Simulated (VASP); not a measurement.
Here is a VASP 6.6.1 calculation.

INCAR

```
ALGO     = Normal         # electronic algorithm
EDIFF    = 1E-7           # SCF threshold, eV
ENCUT    = 520            # plane-wave cutoff, eV
GGA      = PS             # functional
ISIF     = 2              # what is computed and relaxed
ISMEAR   = -1             # smearing method
LASPH    = True           # aspherical terms in the spheres
LCHARG   = False          # write CHGCAR
LREAL    = False          # projectors in reciprocal space
LWAVE    = False          # write WAVECAR
NBANDS   = 17             # bands
NELM     = 100            # most SCF steps
PREC     = Accurate       # precision mode
SIGMA    = 0.05           # smearing width, eV
```

File KPOINTS:

```
k-points
0
Gamma
  11 11 6
```

The input POSCAR:

```
Sr
1.0
    4.1616852561      0.0000000000      0.0000000000
   -2.0808426280      3.6041251543      0.0000000000
    0.0000000000      0.0000000000      6.8256866148
Sr
2
Direct
    0.3333333333      0.6666666667      0.2500000000
    0.6666666667      0.3333333333      0.7500000000
```

Potentials or basis: VASP PAW PBE potentials, release 64 (Sr_sv).

The run is started by

```console
$ cat potpaw_PBE.64/Sr_sv/POTCAR > POTCAR
$ mpirun -np 1 vasp_std > vasp.out
```

Predict the band gap on the k mesh.

zero (bands 10 and 11 overlap by 0.10 eV).

Predict the pressure.

0.3 GPa.

Caveat: the PAW data sets were made with another functional, which shifts forces and pressure a little.

Cost: the PBEsol single point behind this (2 atoms in its input) took 2 min of wall time on one MPI rank of virtual AMD Turin. The host was shared with other jobs.
